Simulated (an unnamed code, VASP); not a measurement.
Eu: VASP beside the unnamed code

```xyz
1
Lattice="-2.3050 2.3050 2.3050 2.3050 -2.3050 2.3050 2.3050 2.3050 -2.3050" Properties=species:S:1:pos:R:3 pbc="T T T"
Eu    0.0000    0.0000    0.0000
```

Alike in both runs: task single point; functional PBE; k mesh 10 × 10 × 10; occupations gaussian, width 0.05 eV; collinear spin; Hubbard terms Eu f U = 6.0 eV.

|  | VASP | unnamed code |
| --- | --- | --- |
| version | VASP 6.6.1 | unnamed code |
| potentials or method | VASP PAW PBE potentials, release 64 (Eu) | scalar-relativistic, plane waves, PAW |
| plane-wave cutoff (eV) | 520 | 420 |
| valence electrons in the cell | 17 | 17 |

```csv
,VASP,unnamed code,unnamed code less VASP
gap on the k mesh at the Fermi level (eV),none,none,-
pressure (GPa),-0.2,-0.4,-0.19
net moment per atom (μB),7.34,7.37,+0.033
size of the moment on the site where the two differ most (μB),6.81,7.15,+0.339
```

Site moments also hang on the region over which each program counts them. The programs project onto different local orbitals, so the same U acts differently, and such runs can settle in different states. A gap of «none» marks a metal or a gap that the smearing closes. The unnamed code's warnings: filled band counts differ across k points.

Neither program's run includes spin-orbit coupling.

How long it took:

|  | VASP | unnamed code |
| --- | --- | --- |
| wall time | not given | 2 s |
| run on | 1 core | 4 threads |
| processor | Intel Xeon Platinum 8488C (Sapphire Rapids) | Arm Neoverse V1 |
| launch command | `mpirun -np 1 vasp_std > vasp.out` | `dft run input.yaml --threads 4 --pin off --max-ram 9216MiB --backend cpu --events-out ev --progress --plain --runs-dir out` |

Each time is that of a single run on a host shared with other jobs, which can slow it. A time includes anything else that the run computed. The unnamed code was a development build.
